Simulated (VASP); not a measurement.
**SiO2: relaxation of the atoms with r2SCAN**

Crystal: SiO2.

```
Si O
1.0
     4.98200    0.00000    0.00000
     0.00000    4.98200    0.00000
     0.00000    0.00000    6.96300
Si O
4 8
Direct
  0.29897 0.29897 0.00000
  0.20103 0.79897 0.25000
  0.70103 0.70103 0.50000
  0.79897 0.20103 0.75000
  0.23989 0.10347 0.17813
  0.39653 0.73989 0.42813
  0.76011 0.89653 0.67813
  0.60347 0.26011 0.92813
  0.73989 0.39653 0.57187
  0.89653 0.76011 0.32187
  0.26011 0.60347 0.07187
  0.10347 0.23989 0.82187
```

```yaml
Program: VASP 6.6.1
Task: relaxation of the atoms
Functional: r2SCAN
Potentials_or_basis: VASP PAW PBE potentials, release 64 (Si, O)
Cutoff: 520 eV
k_mesh: 6 × 6 × 4
Occupations: fermi-dirac, width 0.01 eV
Spin: no spin polarisation
Dipole_correction: no
Further_INCAR_settings: ALGO = Normal; EDIFF = 1e-06; IBRION = 2; EDIFFG = -0.02; NSW = 80
```

```
Energy gained by relaxing    : 1.2 meV/atom
Ionic steps                  : 8
Pressure after relaxing      : 0.0 GPa
Largest force after relaxing : 0.014 eV/Å
Band gap on the k mesh       : 6.34 eV
```

Forces in eV/Å, atoms in the order of the input:
```
Si   0.002  0.002  0.000
Si  -0.002  0.002  0.000
Si  -0.002 -0.002  0.000
Si   0.002 -0.002  0.000
O   -0.005 -0.010  0.008
O    0.010 -0.005  0.008
O    0.005  0.010  0.008
O   -0.010  0.005  0.008
O   -0.005  0.010 -0.008
O    0.010  0.005 -0.008
O    0.005 -0.010 -0.008
O   -0.010 -0.005 -0.008
```

Stress tensor (GPa, compression positive):
```
 0.08  0.00  0.00
 0.00  0.08  0.00
 0.00  0.00 -0.21
```

Step by step:
```csv
step,energy change (eV),largest force (eV/Å),pressure (GPa)
1,0.0000,0.1993,1.91
2,0.0114,0.5191,1.48
3,-0.0032,0.1231,1.75
4,-0.0076,0.0883,1.29
5,-0.0115,0.0631,0.40
6,-0.0116,0.0721,0.25
7,-0.0133,0.0422,0.13
8,-0.0139,0.0137,-0.02
```

Final structure:
```
Si O
1.0
     4.98200    0.00000    0.00000
     0.00000    4.98200    0.00000
     0.00000    0.00000    6.96300
Si O
4 8
Direct
  0.30176 0.30176 0.00000
  0.19824 0.80176 0.25000
  0.69824 0.69824 0.50000
  0.80176 0.19824 0.75000
  0.23874 0.10755 0.17988
  0.39245 0.73874 0.42988
  0.76126 0.89245 0.67988
  0.60755 0.26126 0.92988
  0.73874 0.39245 0.57012
  0.89245 0.76126 0.32012
  0.26126 0.60755 0.07012
  0.10755 0.23874 0.82012
```

Levels at points of the mesh, in eV from the valence-band top:
| k point | band 29 | band 30 | band 31 | band 32 | band 33 | band 34 | band 35 | band 36 |
| --- | --- | --- | --- | --- | --- | --- | --- | --- |
| (0.00, 0.00, 0.00) | -0.67 | -0.29 | -0.29 | 0.00 | 6.34 | 9.60 | 9.60 | 10.10 |
| (0.50, 0.00, 0.00) | -0.64 | -0.64 | -0.48 | -0.48 | 8.45 | 8.45 | 10.02 | 10.02 |
| (0.50, 0.50, 0.00) | -0.60 | -0.60 | -0.55 | -0.55 | 9.44 | 9.44 | 9.62 | 9.62 |
| (0.00, 0.00, 0.50) | -0.52 | -0.52 | -0.39 | -0.39 | 7.61 | 7.61 | 10.32 | 10.32 |
| (0.50, 0.00, 0.50) | -0.94 | -0.94 | -0.17 | -0.17 | 8.88 | 8.88 | 9.57 | 9.57 |
| (0.50, 0.50, 0.50) | -0.62 | -0.62 | -0.62 | -0.62 | 9.96 | 9.96 | 9.96 | 9.96 |

Wall time 11 min on 4 MPI ranks on Intel(R) Xeon(R) 6975P-C (Granite Rapids) (shared host), peak memory 0.39 GiB a rank.

Caveat: the PAW data sets were made with another functional, which shifts forces and pressure a little. A k mesh can miss the band edges.
